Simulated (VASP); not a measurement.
MnHg: single point with PBE

MnHg:

```
CELL_PARAMETERS angstrom
3.14561 0.00000 0.00000
0.00000 3.14561 0.00000
0.00000 0.00000 3.14943
ATOMIC_POSITIONS crystal
Mn 0.50000 0.50000 0.50000
Hg 0.00000 0.00000 0.00000
```

```json
{"Program": "VASP 6.6.1", "Task": "single point", "Functional": "PBE", "Potentials or basis": "VASP PAW PBE potentials, release 64 (Mn_sv, Hg_sv_GW)", "Cutoff": "680 eV", "k mesh": "12 × 12 × 12", "Occupations": "gaussian, width 0.1 eV", "Spin": "no spin polarisation"}
```

```
Pressure               : -0.4 GPa
Band gap on the k mesh : zero (an odd number of electrons rules out a gap without spin polarisation)
```

Levels at points of the mesh, in eV from the Fermi level:
```tsv
k point	band 14	band 15	band 16	band 17	band 18	band 19	band 20	band 21	band 22	band 23
(0.00, 0.00, 0.00)	-6.91	-0.86	-0.86	0.34	0.34	0.34	6.21	6.24	6.24	12.03
(0.50, 0.00, 0.00)	-4.79	-4.47	-1.44	-0.77	-0.76	0.03	0.91	12.23	12.26	13.25
(0.50, 0.50, 0.00)	-3.41	-1.19	-1.19	-0.54	0.28	0.28	0.56	3.12	5.41	12.97
(0.00, 0.00, 0.50)	-4.79	-4.48	-1.44	-0.76	-0.76	0.03	0.90	12.25	12.25	13.26
(0.50, 0.00, 0.50)	-3.42	-1.20	-1.20	-0.55	0.28	0.28	0.55	3.12	5.40	12.98
(0.50, 0.50, 0.50)	-2.43	-2.43	-2.43	0.59	0.59	1.83	6.00	6.00	6.01	6.75
```

It took 94 s on 1 thread of Intel(R) Xeon(R) Platinum 8559C (Emerald Rapids) (shared host), peak memory 0.37 GiB.

Caveat: spin-orbit coupling is left out, which moves the levels of the heavy elements; the run has no spin polarisation. Spin polarisation is off, so any magnetic state and its effect on volume and gap are missing.
